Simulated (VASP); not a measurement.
# Ga2S3 (P1) in VASP: single point with r2SCAN

Aim: the single point of Ga2S3 with r2SCAN.

Program: VASP 6.6.1. These are calculated values, not measurements. Logs are shortened: lines on timing, memory, paths and dates and some standing lists are left out, and cuts for length are marked.

### Step 1. The cell of the first run

The typed cell holds 10 atoms: a = 6.262 Å, b = 6.314 Å, c = 6.783 Å, α = 63.98°, β = 89.59°, γ = 120.34°.

### Step 2. Single point, r2SCAN

POSCAR reads:

```
Ga2S3
1.0
   -0.0334264700      6.2613021300     -0.0461384900
    5.4657729800     -3.1596791600      0.0649708900
    3.5202531600      0.0243481500     -5.7978316200
Ga S
4 6
Direct
    0.4190740000      0.0581270000      0.8473900000
    0.6808920000      0.1109400000      0.3609280000
    0.1247000000      0.4240390000      0.9075130000
    0.2373050000      0.4289050000      0.3898300000
    0.0928760000      0.0625130000      0.9437640000
    0.8464690000      0.9124200000      0.5445830000
    0.2483440000      0.6708300000      0.5319010000
    0.4459040000      0.6508750000      0.0097510000
    0.7691080000      0.3668920000      0.9751780000
    0.5455530000      0.3797430000      0.4811160000
```

INCAR.step1 reads:

```
PREC = Accurate
ENCUT = 550
ISMEAR = -1
SIGMA = 0.1
LREAL = False
LASPH = True
NELM = 120
NBANDS = 55
GGA = PE
ALGO = Normal
EDIFF = 1E-5
LWAVE = True
LCHARG = False
GGA_COMPAT = False
```

INCAR.step2 reads:

```
PREC = Accurate
ENCUT = 550
EDIFF = 1E-6
ISMEAR = -1
SIGMA = 0.1
LREAL = False
LASPH = True
NELM = 120
ALGO = Normal
ISIF = 2
LWAVE = False
LCHARG = False
METAGGA = R2SCAN
LMIXTAU = True
NBANDS = 55
ISTART = 1
GGA_COMPAT = False
```

KPOINTS reads:

```
Automatic mesh
0
Gamma
  4 4 3
```

Potentials or basis: VASP PAW PBE potentials, release 64 (Ga_d, S).

Launch:

```sh
cat potpaw_PBE.64/Ga_d/POTCAR potpaw_PBE.64/S/POTCAR > POTCAR
cp INCAR.step1 INCAR
mpirun -np 1 vasp_std > vasp.out
cp INCAR.step2 INCAR
mpirun -np 1 vasp_std > vasp.out
```

OUTCAR:

```text
PREC = Accurate
   ENCUT = 550
   EDIFF = 1E-6
   ISMEAR = -1
   LREAL = False
   LASPH = True
   NELM = 120
   ISIF = 2
   METAGGA = R2SCAN
   ISTART = 1

 ion  position               nearest neighbor table
   1  0.419  0.058  0.847-   5 2.16  10 2.20   8 2.41   9 2.56
   2  0.681  0.111  0.361-   6 2.04   9 2.27   7 2.43  10 2.63
   3  0.125  0.424  0.908-   9 2.08   5 2.09   8 2.14   7 2.19
   4  0.237  0.429  0.390-   7 2.11  10 2.16   8 2.29   6 2.57
   5  0.093  0.063  0.944-   3 2.09   1 2.16
   6  0.846  0.912  0.545-   2 2.04   4 2.57
   7  0.248  0.671  0.532-   4 2.11   3 2.19   2 2.43
   8  0.446  0.651  0.010-   3 2.14   4 2.29   1 2.41
   9  0.769  0.367  0.975-   3 2.08   2 2.27   1 2.56
  10  0.546  0.380  0.481-   4 2.16   1 2.20   2 2.63

  LATTYP: Found a triclinic cell.
 ALAT       =    11.2326574427
 B/A-ratio  =     0.5568995859
 C/A-ratio  =     0.8188962193
 COS(alpha) =     0.0025752252
 COS(beta)  =     0.4452254500
 COS(gamma) =     0.8421213754

  Lattice vectors:

 A1 = (   7.3444398600,   6.1788977900,   5.8354964200)
 A2 = (   5.4323465100,   3.1016229700,   0.0188324000)
 A3 = (  -3.5536796300,   6.2369539800,   5.7516931300)

Analysis of symmetry for initial positions (statically):
=====================================================================
 Subroutine PRICEL returns:
 Original cell was already a primitive cell.

 Routine SETGRP: Setting up the symmetry group for a
 triclinic supercell.

 Subroutine GETGRP returns: Found  1 space group operations
 (whereof  1 operations were pure point group operations)
 out of a pool of  2 trial point group operations.

The static configuration has the point symmetry C_1 .

Analysis of symmetry for dynamics (positions and initial velocities):
=====================================================================
 Subroutine PRICEL returns:
 Original cell was already a primitive cell.

 Routine SETGRP: Setting up the symmetry group for a
 triclinic supercell.

 Subroutine GETGRP returns: Found  1 space group operations
 (whereof  1 operations were pure point group operations)
 out of a pool of  2 trial point group operations.

The dynamic configuration has the point symmetry C_1 .

 Subroutine INISYM returns: Found  1 space group operations
 (whereof  1 operations are pure point group operations),
 and found     1 'primitive' translations

[... 117 lines left out ...]
   ISYM   =      2    0-nonsym 1-usesym 2-fastsym
   POTIM  = 0.5000    time-step for ionic-motion
   TEBEG  =    0.0;   TEEND  =   0.0 temperature during run
   PSTRESS=    0.0 pullay stress
   NELECT =      88.0000    total number of electrons
   NUPDOWN=      -1.0000    fix difference up-down
   EMIN   =  10.00;   EMAX   =-10.00  energy-range for DOS
   EFERMI =   0.00;   METHOD = LEGACY
   ISMEAR =    -1;   SIGMA  =   0.10  broadening in eV -4-tet -1-fermi 0-gaus
   EFERMI_NEDOS =   21; number of points for ismear=-14 and -15
   IALGO  =     38    algorithm
   IMIX   =      4    mixing-type and parameters
     AMIX     =   0.40;   BMIX     =  1.00
     AMIX_MAG =   1.60;   BMIX_MAG =  1.00
  volume/ion in A,a.u.               =      19.87       134.10
  Fermi-wavevector in a.u.,A,eV,Ry     =   1.247832  2.358060 21.185420  1.557084
  Thomas-Fermi vector in A             =   2.381946
   LORBIT       =      0    0 simple, 1 ext, 2 COOP (PROOUT), +10 PAW based schemes
   METAGGA = R2SCAN    functional components
   LHFCALC =     F    Hartree Fock is set to
   AEXX    =    0.0000 exact exchange contribution
   IVDW    =     0    specifies the selected vdW correction
   LEPSILON=     F    determine dielectric tensor
   LRPA    =     F    only Hartree local field effects (RPA)
 non-spin polarized calculation
  energy-cutoff  :      550.00
  volume of cell :      198.72
 maximum number of plane-waves:      5837
   NGX = 23   NGY = 25   NGZ = 25

 number of electron      88.0000006 magnetization

 Free energy of the ion-electron system (eV)
  ---------------------------------------------------
  ext. energy  EPLUGINS =         0.00000000
  ---------------------------------------------------
  free energy    TOTEN  =       -97.90822997 eV

  energy without entropy =      -97.90817572  energy(sigma->0) =      -97.90820285

 E-fermi :   5.0630     XC(G=0): -10.4631

 val. band max:        4.1141584963   @ k =   0.2500   0.0000  -0.0000
 cond. band min:       5.9585392555   @ k =   0.5000   0.5000   0.3333
 fundamental gap:      1.8443807592
 Fermi energy:         5.0629856218

 k-point     1 :       0.0000    0.0000    0.0000
  band No.  band energies     occupation
      1     -11.9296      2.00000
      2     -11.8096      2.00000
      3     -11.7843      2.00000
      4     -11.7228      2.00000
      5     -11.6099      2.00000
      6     -11.5493      2.00000
[... 1381 lines left out ...]
     54      10.5862      0.00000
     55      10.8968      0.00000

 [... further k-points ...]

------------------------ aborting loop because EDIFF is reached ----------------------------------------

  FORCE on cell =-STRESS in cart. coord.  units (eV):
  Direction    XX          YY          ZZ          XY          YZ          ZX
  --------------------------------------------------------------------------------------
  -------------------------------------------------------------------------------------
  Total        8.4791210     17.7731780     14.4595642      1.0413773     -0.4277375     -2.7156539
  in kB       68.3632202    143.2968922    116.5807606      8.3961422     -3.4486488    -21.8950579
  external PRESSURE =     109.4136243 kB  Pullay stress =       0.0000000 kB

 VOLUME and BASIS-vectors are now :
 -----------------------------------------------------------------------------
  energy-cutoff  :      550.00
  volume of cell :      198.72
      direct lattice vectors                 reciprocal lattice vectors
    -0.033426470  6.261302130 -0.046138490     0.092179040  0.160620683  0.056642620
     5.465772980 -3.159679160  0.064970890     0.182674496  0.001792585  0.110921489
     3.520253160  0.024348150 -5.797831620     0.001313512 -0.001258113 -0.171686038

 POSITION                                       TOTAL-FORCE (eV/Angst)
 -----------------------------------------------------------------------------------
      3.28673      2.46092     -4.92858         0.835184      0.707117     -0.656378
      1.85417      3.92152     -2.11681         0.090256     -3.009502      0.603350
      5.50821     -0.53695     -5.23981        -0.381695      1.243853      0.518723
      3.70867      0.14013     -2.24325        -2.787249     -0.537877     -0.419383
      3.66087      0.40698     -5.47201        -2.824587      0.377657     -2.124121
      6.87586      2.43030     -3.13717         2.114625      2.049773      0.480011
      5.53073     -0.55170     -3.05175         2.032048     -1.722334      2.270448
      3.57696      0.73562     -0.03482         2.457119     -0.445922      0.006354
      5.41251      3.68010     -5.66557        -0.294032     -2.577868     -1.017053
      3.75100      2.22772     -2.78993        -1.241669      3.915103      0.338049
 -----------------------------------------------------------------------------------
    total drift:                                0.004490      0.008998      0.013579

  FREE ENERGIE OF THE ION-ELECTRON SYSTEM (eV)
  ---------------------------------------------------
  free  energy   TOTEN  =       -97.9082299700 eV

  energy  without entropy=      -97.9081757240  energy(sigma->0) =      -97.90820285
```

OUTCAR.step1:

```text
PREC = Accurate
   ENCUT = 550
   ISMEAR = -1
   LREAL = False
   LASPH = True
   NELM = 120
[... 1647 lines left out ...]
      3.57696      0.73562     -0.03482         2.394674     -0.058205      0.069737
      5.41251      3.68010     -5.66557        -0.184446     -2.706887     -0.795962
      3.75100      2.22772     -2.78993        -1.001035      3.825977      0.474137
 -----------------------------------------------------------------------------------
    total drift:                               -0.000255     -0.000516      0.000857

  FREE ENERGIE OF THE ION-ELECTRON SYSTEM (eV)
  ---------------------------------------------------
  free  energy   TOTEN  =       -38.9253929986 eV

  energy  without entropy=      -38.9251503708  energy(sigma->0) =      -38.92527168
```

OSZICAR.step1:

```text
N       E                     dE             d eps       ncg     rms          rms(c)
DAV:   1     0.978423939209E+03    0.97842E+03   -0.40033E+04  3266   0.236E+03
DAV:   2     0.151950424433E+03   -0.82647E+03   -0.78881E+03  3068   0.695E+02
DAV:   3    -0.257720152136E+02   -0.17772E+03   -0.17196E+03  3373   0.203E+02
DAV:   4    -0.407185763955E+02   -0.14947E+02   -0.14810E+02  3736   0.615E+01
DAV:   5    -0.412464442704E+02   -0.52787E+00   -0.52674E+00  3970   0.115E+01    0.189E+01
DAV:   6    -0.390212631474E+02    0.22252E+01   -0.37059E+00  4652   0.311E+01    0.127E+01
DAV:   7    -0.389234642398E+02    0.97799E-01   -0.29717E+00  4041   0.120E+01    0.351E+00
DAV:   8    -0.389199554620E+02    0.35088E-02   -0.73453E-01  3899   0.958E+00    0.357E+00
DAV:   9    -0.389263293694E+02   -0.63739E-02   -0.78559E-02  3544   0.293E+00    0.702E-01
DAV:  10    -0.389246665598E+02    0.16628E-02   -0.15032E-02  4115   0.166E+00    0.690E-01
DAV:  11    -0.389251930328E+02   -0.52647E-03   -0.59124E-03  3400   0.110E+00    0.330E-01
DAV:  12    -0.389253322004E+02   -0.13917E-03   -0.13067E-03  3642   0.650E-01    0.163E-01
DAV:  13    -0.389253625020E+02   -0.30302E-04   -0.46447E-04  4153   0.391E-01    0.101E-01
DAV:  14    -0.389253901932E+02   -0.27691E-04   -0.21832E-04  3881   0.134E-01    0.285E-02
DAV:  15    -0.389253929986E+02   -0.28054E-05   -0.30000E-05  2537   0.721E-02
   1 F= -.38925393E+02 E0= -.38925272E+02  d E =-.242628E-03
```

It took 19 min on 1 thread of Intel Xeon Platinum 8488C (Sapphire Rapids), shared host; peak memory 0.48 GiB.

Results:

- Free energy: -97.9082 eV
- Pressure: 10.9 GPa
- Largest force: 4.121 eV/Å
- Band gap on the k mesh: 1.84 eV (least direct gap 2.00 eV)

Forces in eV/Å, atoms in the order of the input:
```
Ga   0.835  0.707 -0.656
Ga   0.090 -3.010  0.603
Ga  -0.382  1.244  0.519
Ga  -2.787 -0.538 -0.419
S   -2.825  0.378 -2.124
S    2.115  2.050  0.480
S    2.032 -1.722  2.270
S    2.457 -0.446  0.006
S   -0.294 -2.578 -1.017
S   -1.242  3.915  0.338
```

Stress tensor (GPa, compression positive):
```
 6.84  0.84 -2.19
 0.84 14.33 -0.34
-2.19 -0.34 11.66
```

Levels at points of the mesh, in eV from the valence-band top:
```csv
k point,band 42,band 43,band 44,band 45,band 46,band 47
"(0.00, 0.00, 0.00)",-0.39,-0.30,-0.07,1.94,2.25,3.45
"(0.50, 0.00, 0.00)",-1.35,-0.86,-0.01,2.36,2.56,2.99
"(0.00, 0.50, 0.00)",-1.23,-0.92,-0.22,2.15,2.85,3.22
"(0.50, 0.50, 0.00)",-1.05,-0.72,-0.21,2.06,2.65,2.91
```

Caveat: the stress differs along the axes, from 7 to 14 GPa; the PAW data sets were made with another functional, which shifts forces and pressure a little. A k mesh can miss the band edges.
